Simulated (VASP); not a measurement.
Runs of VASP 6.6.1 on MgSe. The structure is that of space group P-6m2 (No. 187), or close to it. The cells are those of the table. 

```tsv
cell	gap on the mesh (eV)
a = 4.083, b = 4.083, c = 28.000 Å, angles 90.0, 90.0, 120.0°, 2 atoms	(a)
a = 4.194, b = 4.194, c = 28.000 Å, angles 90.0, 90.0, 120.0°, 2 atoms	3.06
a = 3.973, b = 3.973, c = 28.000 Å, angles 90.0, 90.0, 120.0°, 2 atoms	3.66
a = 4.304, b = 4.304, c = 28.000 Å, angles 90.0, 90.0, 120.0°, 2 atoms	2.73
```

Alike in all rows: task single point; level PBE+D3(BJ); potentials or basis VASP PAW PBE potentials, release 64 (Mg, Se); no spin polarisation; k mesh 6 × 6 × 1; cutoff (eV) 520; smearing gaussian 0.02 eV.

Problem. Estimate the missing entries.

Solution. (a) 3.38.

A k mesh can miss the band edges, and the runs leave out spin-orbit coupling on Se.

Run times: 4 timed runs behind this (PBE+D3(BJ) single point; inputs of 2 atoms) needed 78 to 94 s of wall time each, on one MPI rank of Intel Xeon 8481C. Launch command: `mpirun -np 1 vasp_std > vasp.out`. The hosts were shared, so the times are rough.
